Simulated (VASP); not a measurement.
# MoS2 in VASP: single point with PBEsol

Aim: the single point of MoS2 with PBEsol.

All numbers are computed with VASP 6.6.1; they aren't measurements. Logs are shortened: lines on timing, memory, paths and dates and some standing lists are left out, and cuts for length are marked.

### 1 The cell of the first run

The cell holds a slab with vacuum, 6 atoms: a = 3.160 Å, b = 3.160 Å, c = 22.762 Å, α = 90.00°, β = 90.00°, γ = 60.00°.

### 2 Single point, PBEsol

INCAR reads:

```
  PREC = Accurate
  ENCUT = 400
  EDIFF = 1E-6
  ISMEAR = 1
  SIGMA = 0.01
  LREAL = F
  LASPH = T
  NELM = 120
  ALGO = Normal
  ISIF = 2
  LWAVE = F
  LCHARG = T
  LDIPOL = T
  IDIPOL = 3
  DIPOL = 0.5 0.5 0.489
  GGA = PS
  LELF = T
  LVHAR = T
  LVACPOTAV = T
  NBANDS = 35
  GGA_COMPAT = F
  NELMDL = -8
```

KPOINTS reads:

```
regular mesh
0
Gamma
  6 6 1
```

POSCAR reads:

```
MoS2
1.0
    3.1599997610      0.0000000000      0.0000000000
    1.5799996415      2.7366402070      0.0000000000
    0.0000000000      0.0000000000     22.7625000000
Mo S
2 4
Direct
    0.0000000000      0.0000000000      0.2635914333
    0.6666666058      0.6666666058      0.5337726524
    0.9999999543      0.9999999543      0.4662273476
    0.3333333180      0.3333333180      0.3314069193
    0.6666665601      0.6666665601      0.7364085667
    0.9999999238      0.9999999238      0.6015881384
```

Potentials or basis: VASP PAW PBE potentials, release 64 (Mo_sv, S).

Command:

```bash
cat potpaw_PBE.64/Mo_sv/POTCAR potpaw_PBE.64/S/POTCAR > POTCAR
mpirun -np 1 vasp_std > vasp.out
```

OUTCAR:

```text
PREC = Accurate
   ENCUT = 400
   EDIFF = 1E-6
   ISMEAR = 1
   LREAL = F
   LASPH = T
   NELM = 120
   ISIF = 2
   GGA = PS
   NELMDL = -8

 ion  position               nearest neighbor table
   1  0.000  0.000  0.264-   4 2.39   4 2.39   4 2.39
   2  0.667  0.667  0.534-   3 2.39   3 2.39   3 2.39   6 2.39   6 2.39   6 2.39
   3  1.000  1.000  0.466-   2 2.39   2 2.39   2 2.39
   4  0.333  0.333  0.331-   1 2.39   1 2.39   1 2.39
   5  0.667  0.667  0.736-
   6  1.000  1.000  0.602-   2 2.39   2 2.39   2 2.39

  LATTYP: Found a hexagonal cell.
 ALAT       =     3.1599997610
 C/A-ratio  =     7.2033233296

  Lattice vectors:

 A1 = (  -1.5799996415,  -2.7366402070,   0.0000000000)
 A2 = (   3.1599997610,   0.0000000000,   0.0000000000)
 A3 = (   0.0000000000,   0.0000000000,  22.7625000000)

Analysis of symmetry for initial positions (statically):
=====================================================================
 Subroutine PRICEL returns:
 Original cell was already a primitive cell.

 Routine SETGRP: Setting up the symmetry group for a
 hexagonal supercell.

 Subroutine GETGRP returns: Found  6 space group operations
 (whereof  6 operations were pure point group operations)
 out of a pool of 24 trial point group operations.

The static configuration has the point symmetry C_3v.

Analysis of symmetry for dynamics (positions and initial velocities):
=====================================================================
 Subroutine PRICEL returns:
 Original cell was already a primitive cell.

 Routine SETGRP: Setting up the symmetry group for a
 hexagonal supercell.

 Subroutine GETGRP returns: Found  6 space group operations
 (whereof  6 operations were pure point group operations)
 out of a pool of 24 trial point group operations.

The dynamic configuration has the point symmetry C_3v.

 Subroutine INISYM returns: Found  6 space group operations
 (whereof  6 operations are pure point group operations),
 and found     1 'primitive' translations

----------------------------------------------------------------------------------------

                                     Primitive cell

  volume of cell :     196.8451

  direct lattice vectors                    reciprocal lattice vectors
[... 82 lines left out ...]
   NFREE  =      0    steps in history (QN), initial steepest desc. (CG)
   ISIF   =      2    stress and relaxation
   ISYM   =      2    0-nonsym 1-usesym 2-fastsym
   POTIM  = 0.5000    time-step for ionic-motion
   TEBEG  =    0.0;   TEEND  =   0.0 temperature during run
   PSTRESS=    0.0 pullay stress
   NELECT =      52.0000    total number of electrons
   NUPDOWN=      -1.0000    fix difference up-down
   EMIN   =  10.00;   EMAX   =-10.00  energy-range for DOS
   EFERMI =   0.00;   METHOD = LEGACY
   ISMEAR =     1;   SIGMA  =   0.01  broadening in eV -4-tet -1-fermi 0-gaus
   EFERMI_NEDOS =   21; number of points for ismear=-14 and -15
   IALGO  =     38    algorithm
   IMIX   =      4    mixing-type and parameters
     AMIX     =   0.40;   BMIX     =  1.00
     AMIX_MAG =   1.60;   BMIX_MAG =  1.00
  volume/ion in A,a.u.               =      32.81       221.40
  Fermi-wavevector in a.u.,A,eV,Ry     =   1.050431  1.985028 15.012753  1.103406
  Thomas-Fermi vector in A             =   2.185434
   LORBIT       =      0    0 simple, 1 ext, 2 COOP (PROOUT), +10 PAW based schemes
   GGA     = PS    functional components
   LHFCALC =     F    Hartree Fock is set to
   AEXX    =    0.0000 exact exchange contribution
   IVDW    =     0    specifies the selected vdW correction
   LEPSILON=     F    determine dielectric tensor
   LRPA    =     F    only Hartree local field effects (RPA)
 non-spin polarized calculation
 Methfessel and Paxton  Order N= 1 SIGMA  =   0.01
  energy-cutoff  :      400.00
  volume of cell :      196.85
 maximum number of plane-waves:      3599
 NGX is ok and might be reduce to    24

 dipolmoment           0.000000      0.000000     -0.012390 electrons x Angstroem

 number of electron      52.0000002 magnetization

 dipolmoment           0.000000      0.000000      0.141496 electrons x Angstroem

 Free energy of the ion-electron system (eV)
  ---------------------------------------------------
  ext. energy  EPLUGINS =         0.00000000
  ---------------------------------------------------
  free energy    TOTEN  =       -41.30950184 eV

  energy without entropy =      -41.30848751  energy(sigma->0) =      -41.30916373

 E-fermi :   1.2212     XC(G=0):  -6.8918

 val. band max:        1.2183813311   @ k =   0.5000   0.1667   0.0000
 cond. band min:       1.2214766674   @ k =   0.5000   0.0000   0.0000
 fundamental gap:      0.0030953363
 Fermi energy:         1.2211652513

 k-point     1 :       0.0000    0.0000    0.0000
  band No.  band energies     occupation
      1     -59.9018      2.00000
      2     -59.5828      2.00000
      3     -34.0655      2.00000
      4     -33.8030      2.00000
      5     -33.8026      2.00000
      6     -33.8026      2.00000
[... 255 lines left out ...]
     34       6.1371      0.00000
     35       7.0671      0.00000

------------------------ aborting loop because EDIFF is reached ----------------------------------------

  FORCE on cell =-STRESS in cart. coord.  units (eV):
  Direction    XX          YY          ZZ          XY          YZ          ZX
  --------------------------------------------------------------------------------------
  -------------------------------------------------------------------------------------
  Total       -8.7172596     -8.7172605     -1.2724486      0.0000008      0.0000000      0.0000000
  in kB      -70.9521976    -70.9522048    -10.3568123      0.0000062      0.0000000      0.0000000
  external PRESSURE =     -50.7537382 kB  Pullay stress =       0.0000000 kB

 VOLUME and BASIS-vectors are now :
 -----------------------------------------------------------------------------
  energy-cutoff  :      400.00
  volume of cell :      196.85
      direct lattice vectors                 reciprocal lattice vectors
     3.159999761  0.000000000  0.000000000     0.316455720 -0.182705758  0.000000000
     1.579999641  2.736640207  0.000000000     0.000000000  0.365411572  0.000000000
     0.000000000  0.000000000 22.762500000     0.000000000  0.000000000  0.043931906

 POSITION                                       TOTAL-FORCE (eV/Angst)
 -----------------------------------------------------------------------------------
      0.00000      0.00000      6.00000         0.000000      0.000000      0.944025
      3.16000      1.82443     12.15000        -0.000000      0.000000     -0.041253
      4.74000      2.73664     10.61250         0.000000      0.000000     -0.171971
      1.58000      0.91221      7.54365         0.000000      0.000000     -0.944383
      3.16000      1.82443     16.76250         0.000000     -0.000000     -0.037831
      4.74000      2.73664     13.69365        -0.000000      0.000000      0.251414
 -----------------------------------------------------------------------------------
    total drift:                                0.001118      0.000646      0.004027

  FREE ENERGIE OF THE ION-ELECTRON SYSTEM (eV)
  ---------------------------------------------------
  free  energy   TOTEN  =       -41.3095018415 eV

  energy  without entropy=      -41.3084875101  energy(sigma->0) =      -41.30916373

 vacuum level on the upper side and lower side of the slab         8.391         5.428
```

Run time: 3.5 min. Hardware: 1 thread of Intel Xeon 8481C, shared host; peak memory 0.27 GiB.

Results:

```
Free energy            : -41.3095 eV
Largest force          : 0.944 eV/Å
Band gap on the k mesh : zero (bands 26 and 27 overlap by 0.08 eV)
```

Forces on the atoms (eV/Å):
```
Mo   0.000  0.000  0.944
Mo   0.000  0.000 -0.041
S    0.000  0.000 -0.172
S    0.000  0.000 -0.944
S    0.000  0.000 -0.038
S    0.000  0.000  0.251
```

Levels at points of the mesh, in eV from the Fermi level:
| k point | band 22 | band 23 | band 24 | band 25 | band 26 | band 27 | band 28 | band 29 | band 30 | band 31 |
| --- | --- | --- | --- | --- | --- | --- | --- | --- | --- | --- |
| (0.00, 0.00, 0.00) | -1.28 | -0.68 | -0.16 | 0.00 | 0.00 | 0.47 | 2.10 | 2.10 | 2.70 | 2.70 |
| (0.50, 0.00, 0.00) | -1.61 | -1.08 | -0.74 | -0.01 | 0.00 | 0.89 | 1.22 | 1.95 | 2.23 | 2.66 |

Caveat: the k points lie up to 0.38 Å⁻¹ apart; the PAW data sets were made with another functional, which shifts forces and pressure a little.
